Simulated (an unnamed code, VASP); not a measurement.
**Two plane-wave programs on MgSnO4**

INCAR

```
SYSTEM = MgSnO4
PREC = Accurate
ENCUT = 520
EDIFF = 1E-7
ISMEAR = 0
SIGMA = 0.1
LREAL = .False.
LASPH = .True.
NELM = 60
ALGO = Fast
ISIF = 2
LWAVE = .False.
LCHARG = .False.
GGA = PE
NBANDS = 29
```

The input KPOINTS:

```
regular mesh
0
Gamma
  12 12 4
  0 0 0
```

POSCAR

```
MgSnO4
1.0
    3.8024725439      0.0000000000      0.0000000000
   -1.9012362719      3.2930378202      0.0000000000
    0.0000000000      0.0000000000     10.2999497962
Mg Sn O
1 1 4
Direct
    0.0000000000      0.0000000000      0.0000000000
    0.0000000000      0.0000000000      0.5000000000
    0.3333333333      0.6666666667      0.5000000000
    0.6666666667      0.3333333333      0.5000000000
    0.3333333333      0.6666666667      0.0000000000
    0.6666666667      0.3333333333      0.0000000000
```

Input for the unnamed code:

```yaml
crystal:
  lattice:
    - [3.8024725439, 0.0, 0.0]
    - [-1.9012362719, 3.2930378202, 0.0]
    - [0.0, 0.0, 10.2999497962]
  atoms:
    - { symbol: Mg, position: [0.0, 0.0, 0.0] }
    - { symbol: Sn, position: [0.0, 0.0, 0.5] }
    - { symbol: O, position: [0.3333333333, 0.6666666667, 0.5] }
    - { symbol: O, position: [0.6666666667, 0.3333333333, 0.5] }
    - { symbol: O, position: [0.3333333333, 0.6666666667, 0.0] }
    - { symbol: O, position: [0.6666666667, 0.3333333333, 0.0] }
basis:
  ecutwfc: 420
kpoints:
  mp_grid: { grid: [12, 12, 4] }
  band_path:
    path:
      - [[0.0, 0.0, 0.0], [0.5, 0.0, 0.0], [0.33333333, 0.33333333, 0.0], [0.0, 0.0, 0.0], [0.0, 0.0, 0.5], [0.5, 0.0, 0.5], [0.33333333, 0.33333333, 0.5], [0.0, 0.0, 0.5]]
      - [[0.5, 0.0, 0.5], [0.5, 0.0, 0.0]]
      - [[0.33333333, 0.33333333, 0.5], [0.33333333, 0.33333333, 0.0]]
    npoints: 14
hamiltonian:
  xc: pbe
scf:
  occupations: { method: gaussian, width: 0.1 }
  n_extra_bands: 15
output:
  forces: true
  stress: true
  eigenvalues: true
  populations: true
  dos: { projected: true, de: 0.02, nscf_kmesh: { grid: [15, 15, 5] } }
  bader: true
```

Alike in both runs: task single point; functional PBE; k mesh 12 × 12 × 4; occupations gaussian, width 0.1 eV; no spin polarisation.

|  | VASP | unnamed code |
| --- | --- | --- |
| version | VASP 6.6.1 | unnamed code |
| potentials or method | VASP PAW PBE potentials, release 64 (Mg, Sn_d, O) | scalar-relativistic, plane waves, PAW |
| plane-wave cutoff (eV) | 520 | 420 |
| valence electrons in the cell | 40 | 48 |

|  | VASP | unnamed code | unnamed code less VASP |
| --- | --- | --- | --- |
| gap on the k mesh at the Fermi level (eV) | none | none | - |
| pressure (GPa) | 0.0 | 0.0 | +0.02 |
| traceless stress, the component that is largest in VASP (GPa) | -0.07 | 0.04 | +0.106 |

A gap of «none» marks a metal or a gap that the smearing closes. With one functional, cell and mesh, what is left measures potentials, basis and numerics. VASP's potentials hold 40 valence electrons a cell and the unnamed code's 48, so a difference there can come from the potentials and not from the codes.

Run times:

- unnamed code: 226 s of wall time on 1 thread of an Intel Xeon at 2.5 GHz (Skylake/Cascade Lake), started by `dft run input.yaml --threads 1 --pin off --max-ram 2560MiB --backend cpu --events-out ev --progress --plain --runs-dir out`.

Each run was timed once on a shared host, so it is rough. A run may also have computed things that aren't shown. The unnamed code was a development build. These times show the scale of the cost.
